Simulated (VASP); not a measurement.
GaN:

```
Ga N
1.0
     4.71879    0.00000    0.00000
    -2.35940    4.08659    0.00000
     0.00000    0.00000    3.38898
Ga N
1 1
Direct
  0.00000 0.00000 0.50000
  0.00000 0.00000 0.00000
```

The cell was generated, and may not be a known phase.

- Program: VASP 6.6.1
- Task: relaxation of cell and atoms
- Functional: PBE
- Potentials or basis: VASP PAW PBE potentials, release 64 (Ga_d, N)
- Cutoff: 800 eV
- k mesh: 6 × 6 × 8
- Occupations: gaussian, width 0.02 eV
- Spin: no spin polarisation

At the start: pressure -0.2 GPa; volume 32.68 Å³/atom.

**Question.** Where does the relaxation end?

**Answer.** Over 11 steps the energy falls by 2.4 meV/atom and the volume is 37.50 Å³/atom (+14.8 %); space group P6/mmm (No. 191, to 0.1 Å) before and after.

Step by step:
```csv
step,energy change (eV),largest force (eV/Å),pressure (GPa),volume (Å³)
1,0.0000,0.0000,-0.18,65.35
2,0.0048,0.0000,1.36,65.00
3,-0.0004,0.0000,0.14,65.28
4,-0.0006,0.0000,0.13,65.48
5,-0.0012,0.0000,0.12,66.08
6,-0.0022,0.0000,0.10,67.29
7,-0.0037,0.0000,0.05,69.74
8,-0.0049,0.0000,-0.02,74.78
9,-0.0049,0.0000,-0.02,75.00
10,-0.0006,0.0000,0.96,74.91
11,-0.0049,0.0000,0.00,75.00
```

Final structure:
```
CELL_PARAMETERS angstrom
5.05915 0.00000 0.00000
-2.52958 4.38136 0.00000
0.00000 0.00000 3.38351
ATOMIC_POSITIONS crystal
Ga 0.00000 0.00000 0.50000
N 0.00000 0.00000 0.00000
```

Cost: the PBE cell relaxation behind this (2 atoms in its input) took 5.3 min of wall time on 4 MPI ranks of Intel Xeon Platinum 8259CL (Skylake/Cascade Lake). Command: `mpirun -np 4 vasp_std > vasp.out`. The host was shared with other jobs.
